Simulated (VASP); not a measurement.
# HfO2 (P1) in VASP: notebook

Runs on HfO2. Level: PBE. Tasks: single point.

Program: VASP 6.6.1. These are calculated values, not measurements. Logs are shortened: lines on timing, memory, paths and dates and some standing lists are left out, and cuts for length are marked.

### Step 1. The cell of the first run

The typed cell holds 24 atoms: a = 7.446 Å, b = 7.446 Å, c = 7.446 Å, α = 60.00°, β = 60.00°, γ = 60.00°.

### Step 2. Single point, PBE

INCAR reads:

```
SYSTEM = HfO2
  PREC = Accurate
  ENCUT = 520
  EDIFF = 1E-6
  ISMEAR = 0
  SIGMA = 0.05
  LREAL = .FALSE.
  LASPH = .TRUE.
  NELM = 120
  ALGO = Normal
  ISIF = 2
  LWAVE = .FALSE.
  LCHARG = .FALSE.
  GGA = PE
  NBANDS = 106
  GGA_COMPAT = .FALSE.
```

KPOINTS reads:

```
regular mesh
0
G
  2 2 2
  0 0 0
```

POSCAR reads:

```
HfO2
1.0
    0.0000000000      5.2651740000      5.2651740000
    5.2651740000      0.0000000000      5.2651740000
    5.2651740000      5.2651740000      0.0000000000
Hf O
8 16
Direct
   -0.0920501393      0.0094196317     -0.0327404185
   -0.0619239744      0.0253335407      0.3805542799
   -0.1371293712      0.5858184364     -0.0710641282
   -0.0475561681      0.5215699424      0.4428764368
    0.4069182709      0.0888125445     -0.1795937798
    0.3800354936      0.0472218012      0.3742995008
    0.4343743436      0.5609864935     -0.0710104737
    0.4133380967      0.5829019136      0.4240661372
   -0.0971245205      0.2626865703      0.0827815947
    0.1817504037      0.1039962782      0.7448134668
    0.0448837968      0.6798749671     -0.0228596434
    0.0609196391      0.6874588570      0.5819335695
    0.5694061583      0.1779961118      0.0860114974
    0.6148855669      0.1179709351      0.4711571735
    0.7042500400      0.6292399833      0.2622213435
    0.3806696607      0.7665106604      0.5939233917
    0.3149921541      0.4871251169      0.2703535534
    0.3808539851      0.4003323537      0.7737526813
    0.2934928646      0.9004938868      0.2235960293
    0.5178091930      0.7535793689      0.9304893817
    1.0420129515      0.2388706432      0.3729218636
    0.7580969784      0.4519802195      0.7651394807
    0.9536804482      0.8261946329      0.2475455702
    0.7288142804      0.9711166241      0.8193763397
```

Potentials or basis: VASP PAW PBE potentials, release 64 (Hf_pv, O).

The run is started by

```sh
$ cat potpaw_PBE.64/Hf_pv/POTCAR potpaw_PBE.64/O/POTCAR > POTCAR
$ mpirun -np 1 vasp_std > vasp.out
```

OUTCAR:

```text
SYSTEM = HfO2
   PREC = Accurate
   ENCUT = 520
   EDIFF = 1E-6
   ISMEAR = 0
   LREAL = .FALSE.
   LASPH = .TRUE.
   NELM = 120
   ISIF = 2
   GGA = PE

 ion  position               nearest neighbor table
   1  0.908  0.009  0.967-  23 1.93  10 2.07  13 2.10  11 2.11  24 2.29   9 2.41  22 2.72   2 3.26
                             3 3.49   6 3.54   5 3.58   4 3.60   7 3.65   7 3.84   4 3.87
   2  0.938  0.025  0.381-  14 1.98  21 2.06   9 2.08  23 2.09  12 2.17  19 2.18  24 2.74   1 3.26
                             6 3.35   8 3.45   4 3.49   5 3.65   3 3.73   3 3.81   5 3.86
   3  0.863  0.586  0.929-   9 2.01  11 2.04  12 2.18  20 2.22  15 2.27  24 2.35  22 2.46   7 3.29
                             1 3.49   8 3.53   4 3.57   5 3.63   2 3.73   2 3.81
   4  0.952  0.522  0.443-  23 1.99  22 2.04  21 2.12  17 2.27  15 2.41  12 2.52  11 2.87   6 3.44
                             2 3.49   3 3.57   1 3.60   8 3.61   7 3.72   7 3.75   1 3.87
   5  0.407  0.089  0.820-  10 1.96  20 2.04  18 2.09  24 2.10  14 2.23  19 2.48   8 3.38   7 3.51
                             1 3.58   6 3.60   3 3.63   2 3.65   2 3.86
   6  0.380  0.047  0.374-  16 1.90  13 1.95  21 2.19  19 2.35  14 2.53  10 2.54  17 2.80   8 3.18
                             2 3.35   4 3.44   1 3.54   5 3.60   7 3.65
   7  0.434  0.561  0.929-  20 1.83  22 2.01  17 2.09  18 2.29  16 2.30  13 2.34  11 2.46   3 3.29
                             5 3.51   6 3.65   1 3.65   8 3.69   4 3.72   4 3.75   8 3.76   1 3.84
   8  0.413  0.583  0.424-  15 2.00  19 2.08  17 2.13  16 2.15  12 2.16  18 2.20  14 2.91   6 3.18
                             5 3.38   2 3.45   3 3.53   4 3.61   7 3.69   7 3.76
   9  0.903  0.263  0.083-   3 2.01   2 2.08   1 2.41
  10  0.182  0.104  0.745-   5 1.96   1 2.07   6 2.54
  11  0.045  0.680  0.977-   3 2.04   1 2.11   7 2.46   4 2.87
  12  0.061  0.687  0.582-   8 2.16   2 2.17   3 2.18   4 2.52
  13  0.569  0.178  0.086-   6 1.95   1 2.10   7 2.34
  14  0.615  0.118  0.471-   2 1.98   5 2.23   6 2.53   8 2.91
  15  0.704  0.629  0.262-   8 2.00   3 2.27   4 2.41
  16  0.381  0.767  0.594-   6 1.90   8 2.15   7 2.30
  17  0.315  0.487  0.270-   7 2.09   8 2.13   4 2.27   6 2.80
  18  0.381  0.400  0.774-   5 2.09   8 2.20   7 2.29
  19  0.293  0.900  0.224-   8 2.08   2 2.18   6 2.35   5 2.48
  20  0.518  0.754  0.930-   7 1.83   5 2.04   3 2.22
  21  0.042  0.239  0.373-   2 2.06   4 2.12   6 2.19
  22  0.758  0.452  0.765-   7 2.01   4 2.04   3 2.46   1 2.72
  23  0.954  0.826  0.248-   1 1.93   4 1.99   2 2.09
  24  0.729  0.971  0.819-   5 2.10   1 2.29   3 2.35   2 2.74

  LATTYP: Found a face centered cubic cell.
 ALAT       =    10.5303480000

  Lattice vectors:

 A1 = (   0.0000000000,   5.2651740000,   5.2651740000)
 A2 = (   5.2651740000,   0.0000000000,   5.2651740000)
 A3 = (   5.2651740000,   5.2651740000,   0.0000000000)

Analysis of symmetry for initial positions (statically):
=====================================================================
 Subroutine PRICEL returns:
 Original cell was already a primitive cell.

 Routine SETGRP: Setting up the symmetry group for a
 face centered cubic supercell.

 Subroutine GETGRP returns: Found  1 space group operations
 (whereof  1 operations were pure point group operations)
 out of a pool of 48 trial point group operations.

The static configuration has the point symmetry C_1 .

Analysis of symmetry for dynamics (positions and initial velocities):
=====================================================================
 Subroutine PRICEL returns:
 Original cell was already a primitive cell.

 Routine SETGRP: Setting up the symmetry group for a
 face centered cubic supercell.

 Subroutine GETGRP returns: Found  1 space group operations
 (whereof  1 operations were pure point group operations)
 out of a pool of 48 trial point group operations.

The dynamic configuration has the point symmetry C_1 .

 Subroutine INISYM returns: Found  1 space group operations
 (whereof  1 operations are pure point group operations),
 and found     1 'primitive' translations

----------------------------------------------------------------------------------------

                                     Primitive cell

  volume of cell :     291.9229

  direct lattice vectors                    reciprocal lattice vectors
     0.000000000  5.265174000  5.265174000    -0.094963623  0.094963623  0.094963623
     5.265174000  0.000000000  5.265174000     0.094963623 -0.094963623  0.094963623
     5.265174000  5.265174000  0.000000000     0.094963623  0.094963623 -0.094963623

  length of vectors
     7.446080479  7.446080479  7.446080479     0.164481820  0.164481820  0.164481820

[... 64 lines left out ...]
    -0.047481812  0.047481812  0.047481812     0.500000000  0.000000000  0.000000000
     0.047481812 -0.047481812  0.047481812     0.000000000  0.500000000  0.000000000
     0.047481812  0.047481812 -0.047481812     0.000000000  0.000000000  0.500000000

  Length of vectors
     0.082240910  0.082240910  0.082240910

  Shift w.r.t. Gamma in fractional coordinates (k-lattice)
     0.000000000  0.000000000  0.000000000

 Subroutine IBZKPT returns following result:
 ===========================================

 Found      8 irreducible k-points:

 Following reciprocal coordinates:
            Coordinates               Weight
  0.000000  0.000000  0.000000      1.000000
  0.500000  0.000000  0.000000      1.000000
  0.000000  0.500000  0.000000      1.000000
  0.000000  0.000000  0.500000      1.000000
  0.500000  0.500000  0.500000      1.000000
  0.500000  0.500000  0.000000      1.000000
  0.000000  0.500000  0.500000      1.000000
  0.500000  0.000000  0.500000      1.000000
   k-points           NKPTS =      8   k-points in BZ     NKDIM =      8   number of bands    NBANDS=    106
   number of dos      NEDOS =    301   number of ions     NIONS =     24
   total plane-waves  NPLWV = 175616
   dimension x,y,z NGX =    56 NGY =   56 NGZ =   56
   dimension x,y,z NGXF=   112 NGYF=  112 NGZF=  112
   ions per type =               8  16
   NGX,Y,Z   is equivalent  to a cutoff of  12.50, 12.50, 12.50 a.u.
   NGXF,Y,Z  is equivalent  to a cutoff of  25.01, 25.01, 25.01 a.u.
 SYSTEM =  HfO2
   PREC   = accura    normal or accurate (medium, high low for compatibility)
   ISTART =      0    job   : 0-new  1-cont  2-samecut
   ICHARG =      2    charge: 1-file 2-atom 10-const
   ISPIN  =      1    spin polarized calculation?
   LNONCOLLINEAR =      F non collinear calculations
   LSORBIT =      F    spin-orbit coupling
   LASPH  =      T    aspherical Exc in radial PAW
   ENCUT  =  520.0 eV  38.22 Ry    6.18 a.u.  13.84 13.84 13.84*2*pi/ulx,y,z
   NELM   =    120;   NELMIN=  2; NELMDL= -5     # of ELM steps
   EDIFF  = 0.1E-05   stopping-criterion for ELM
   LREAL  =      F    real-space projection
   EDIFFG = 0.1E-04   stopping-criterion for IOM
   NSW    =      0    number of steps for IOM
   IBRION =     -1    ionic relax: 0-MD 1-quasi-New 2-CG
   NFREE  =      0    steps in history (QN), initial steepest desc. (CG)
   ISIF   =      2    stress and relaxation
   ISYM   =      2    0-nonsym 1-usesym 2-fastsym
   POTIM  = 0.5000    time-step for ionic-motion
   TEBEG  =    0.0;   TEEND  =   0.0 temperature during run
   PSTRESS=    0.0 pullay stress
   NELECT =     176.0000    total number of electrons
   NUPDOWN=      -1.0000    fix difference up-down
   EMIN   =  10.00;   EMAX   =-10.00  energy-range for DOS
   EFERMI =   0.00;   METHOD = LEGACY
   ISMEAR =     0;   SIGMA  =   0.05  broadening in eV -4-tet -1-fermi 0-gaus
   EFERMI_NEDOS =   21; number of points for ismear=-14 and -15
   IALGO  =     38    algorithm
   IMIX   =      4    mixing-type and parameters
     AMIX     =   0.40;   BMIX     =  1.00
     AMIX_MAG =   1.60;   BMIX_MAG =  1.00
  volume/ion in A,a.u.               =      12.16        82.08
  Fermi-wavevector in a.u.,A,eV,Ry     =   1.383003  2.613496 26.023811  1.912696
  Thomas-Fermi vector in A             =   2.507641
   LORBIT       =      0    0 simple, 1 ext, 2 COOP (PROOUT), +10 PAW based schemes
   GGA     = PE    functional components
   LHFCALC =     F    Hartree Fock is set to
   AEXX    =    0.0000 exact exchange contribution
   IVDW    =     0    specifies the selected vdW correction
   LEPSILON=     F    determine dielectric tensor
   LRPA    =     F    only Hartree local field effects (RPA)
 non-spin polarized calculation
 Gauss-broadening in eV      SIGMA  =   0.05
  energy-cutoff  :      520.00
  volume of cell :      291.92
 maximum number of plane-waves:      7880
 NGX is ok and might be reduce to    56
   NGX = 27   NGY = 27   NGZ = 27

 number of electron     175.9999995 magnetization

 Free energy of the ion-electron system (eV)
  ---------------------------------------------------
  ext. energy  EPLUGINS =         0.00000000
  ---------------------------------------------------
  free energy    TOTEN  =      -234.84509898 eV

  energy without entropy =     -234.84509898  energy(sigma->0) =     -234.84509898

 E-fermi :   3.6287     XC(G=0): -11.1854

 val. band max:        3.3152528378   @ k =   0.0000   0.0000   0.0000
 cond. band min:       6.2363756690   @ k =   0.5000   0.0000   0.0000
 fundamental gap:      2.9211228312
 Fermi energy:         3.6287139848

 k-point     1 :       0.0000    0.0000    0.0000
  band No.  band energies     occupation
      1     -27.6510      2.00000
      2     -27.4938      2.00000
      3     -27.4675      2.00000
      4     -27.0166      2.00000
      5     -26.9641      2.00000
      6     -26.9204      2.00000
[... 813 lines left out ...]
     99       8.2074      0.00000
    100       8.3136      0.00000
 [bands above 100 left out]

------------------------ aborting loop because EDIFF is reached ----------------------------------------

  FORCE on cell =-STRESS in cart. coord.  units (eV):
  Direction    XX          YY          ZZ          XY          YZ          ZX
  --------------------------------------------------------------------------------------
  -------------------------------------------------------------------------------------
  Total        3.4932455     -7.7794640     -3.0240637     -4.7579767     -1.9662897     -1.7150231
  in kB       19.1721806    -42.6964806    -16.5971433    -26.1134778    -10.7917010     -9.4126601
  external PRESSURE =     -13.3738144 kB  Pullay stress =       0.0000000 kB

 VOLUME and BASIS-vectors are now :
 -----------------------------------------------------------------------------
  energy-cutoff  :      520.00
  volume of cell :      291.92
      direct lattice vectors                 reciprocal lattice vectors
     0.000000000  5.265174000  5.265174000    -0.094963623  0.094963623  0.094963623
     5.265174000  0.000000000  5.265174000     0.094963623 -0.094963623  0.094963623
     5.265174000  5.265174000  0.000000000     0.094963623  0.094963623 -0.094963623

 POSITION                                       TOTAL-FORCE (eV/Angst)
 -----------------------------------------------------------------------------------
      5.14239      9.87330      4.83011        -0.990755     -4.012992     -0.750046
      2.13707      6.94282      5.07252         1.140510      1.117517     -0.155323
      7.97544      9.43417      7.62760         1.558011     -0.453074      2.567954
      5.07798      7.34660      7.76094        -1.585063     -0.490514      0.289401
      4.78720      6.46208      2.61011         0.794976      2.822304      3.199585
      2.21938      3.97170      2.24958         2.314984     -1.547463      0.719518
[... 16 lines left out ...]
      5.65343      6.32466      9.37135         1.748915      0.036486     -0.297987
      9.42726      8.15149      8.95043        -0.725151      1.114949      1.624630
 -----------------------------------------------------------------------------------
    total drift:                                0.000114     -0.001232      0.000533

  FREE ENERGIE OF THE ION-ELECTRON SYSTEM (eV)
  ---------------------------------------------------
  free  energy   TOTEN  =      -234.8450989781 eV

  energy  without entropy=     -234.8450989781  energy(sigma->0) =     -234.84509898
```

It took 11 min on 1 thread of Oxide Virtual Turin-like, shared host; peak memory 0.47 GiB.

Results:

- Free energy: -234.8451 eV
- Pressure: -1.3 GPa
- Largest force: 7.473 eV/Å
- Band gap on the k mesh: 2.92 eV (least direct gap 2.94 eV)

Forces in eV/Å, atoms in the order of the input:
```
Hf  -0.991 -4.013 -0.750
Hf   1.141  1.118 -0.155
Hf   1.558 -0.453  2.568
Hf  -1.585 -0.491  0.289
Hf   0.795  2.822  3.200
Hf   2.315 -1.547  0.720
Hf  -3.718 -2.680 -5.902
Hf   0.960  0.496 -1.142
O   -0.759  0.812  0.118
O   -0.858 -1.655 -0.377
O   -0.513  1.073  1.443
O    0.034 -0.554 -2.321
O   -0.263  0.526  0.158
O    1.803 -0.944 -2.460
O   -0.158  0.856 -0.765
O    0.007  1.217  0.782
O    0.383  0.045 -1.968
O   -2.499 -0.531 -1.570
O    1.873 -0.012  1.726
O    0.085  1.133  1.897
O    1.085  2.000  1.153
O   -1.720 -0.371  2.030
O    1.749  0.036 -0.298
O   -0.725  1.115  1.625
```

Caveat: the k points lie up to 0.52 Å⁻¹ apart; spin-orbit coupling is left out, which moves the levels of the heavy elements; forces of over 1 eV/Å act on the atoms, so gaps and moduli don't describe the material at rest.

### Step 3. Single point, PBE

This run uses another cell than the first one, of 12.39 Å³/atom.

INCAR reads:

```
  ALGO = Normal
  EDIFF = 1E-6
  ENCUT = 520
  GGA = PE
  GGA_COMPAT = F
  ISIF = 2
  ISMEAR = 0
  LASPH = T
  LCHARG = F
  LREAL = F
  LWAVE = F
  NBANDS = 106
  NELM = 120
  PREC = Accurate
  SIGMA = 0.05
```

KPOINTS reads:

```
k-points
0
Gamma
  2 2 2
```

POSCAR reads:

```
HfO2
1.0
    0.0000000000      5.2970130000      5.2970130000
    5.2970130000      0.0000000000      5.2970130000
    5.2970130000      5.2970130000      0.0000000000
Hf O
8 16
Direct
   -0.1029962547     -0.0230485559      0.0511470332
   -0.0370068943     -0.0398824772      0.5010842903
   -0.0554295411      0.4336162664     -0.0114232304
   -0.0029457168      0.4151251847      0.5124392747
    0.4497996324     -0.0035613467      0.0124382364
    0.3930030000     -0.0095972957      0.5027086020
    0.4665693665      0.5315103059     -0.0129712727
    0.4664994215      0.4233250891      0.4965087871
    0.0404105106      0.0489881750      0.1553432095
    0.3933424366     -0.0878961407      0.7862769074
    0.1624669413      0.6116957802      0.1396927853
    0.0889043504      0.6195173582      0.5902368939
    0.5777904453      0.0960429019      0.1307311309
    0.6411764517      0.1066493512      0.5421232683
    0.9284585482      0.3420325757      0.3341553060
    0.5977028941      0.5131828070      0.6580839050
    0.3327892531      0.2889823000      0.4263002564
    0.2615458939      0.2704769650      0.8636648617
    0.2967330833      0.9462102509      0.3356629482
    0.5738285898      0.5566428665      1.1371041566
    1.0374503517      0.0667848087      0.6661297603
    0.8998643198      0.2939790784      0.8543360192
    0.7760816332      0.8258623303      0.4011912940
    0.7946695619      0.7975938515      0.9005633930
```

Potentials or basis: VASP PAW PBE potentials, release 64 (Hf_pv, O).

The run is started by

```sh
$ cat potpaw_PBE.64/Hf_pv/POTCAR potpaw_PBE.64/O/POTCAR > POTCAR
$ mpirun -np 1 vasp_std > vasp.out
```

It took 11 min on 1 thread of Oxide Virtual Turin-like, shared host; peak memory 0.49 GiB.

Results (log left out):

| Item | Value |
| --- | --- |
| Free energy | -232.7713 eV |
| Pressure | -1.2 GPa |
| Largest force | 8.146 eV/Å |
| Band gap on the k mesh | 2.73 eV (least direct gap 2.79 eV) |

Forces on the atoms (eV/Å):
```
Hf  -2.281  2.627 -1.067
Hf  -0.173 -0.921 -1.072
Hf   1.054  1.331  1.643
Hf   2.078 -3.820  0.231
Hf  -1.873 -0.380 -0.862
Hf  -3.252  4.520  1.518
Hf  -4.572 -6.525 -1.699
Hf   1.066  2.304 -0.451
O    1.229  0.793  0.117
O    0.971  4.325 -3.586
O    0.481 -1.399 -0.407
O   -0.929  1.147  0.187
O    0.443 -2.572  1.358
O    2.818 -0.055  2.506
O   -1.212 -2.050 -0.023
O    0.221 -1.023 -1.856
O    2.282 -2.199  1.235
O    0.266  0.531  3.405
O   -2.513 -0.859 -2.484
O    3.379  5.127  1.273
O   -1.271  0.491 -0.317
O    2.918 -1.286  0.356
O   -1.677 -0.428 -0.428
O    0.546  0.319  0.426
```

Stress tensor (GPa, compression positive):
```
-4.89  2.16  3.18
 2.16 -0.96  5.59
 3.18  5.59  2.26
```

Levels at points of the mesh, in eV from the valence-band top:
```csv
k point,band 86,band 87,band 88,band 89,band 90,band 91
"(0.00, 0.00, 0.00)",-0.84,-0.67,-0.09,2.75,2.81,3.01
"(0.50, 0.00, 0.00)",-0.75,-0.65,-0.16,2.78,2.85,3.25
"(0.00, 0.50, 0.00)",-0.79,-0.61,-0.21,2.80,3.03,3.09
"(0.00, 0.00, 0.50)",-0.89,-0.75,-0.13,2.79,2.97,3.11
"(0.50, 0.50, 0.50)",-0.79,-0.65,-0.27,2.74,2.95,3.08
"(0.50, 0.50, 0.00)",-0.66,-0.59,-0.15,2.73,3.04,3.15
"(0.00, 0.50, 0.50)",-0.74,-0.60,-0.20,2.73,2.89,3.10
"(0.50, 0.00, 0.50)",-0.66,-0.61,0.00,2.79,3.02,3.19
```

Caveat: the k points lie up to 0.51 Å⁻¹ apart; spin-orbit coupling is left out, which moves the levels of the heavy elements; forces of over 1 eV/Å act on the atoms, so gaps and moduli don't describe the material at rest.

(Continued in part 2 of 3.)
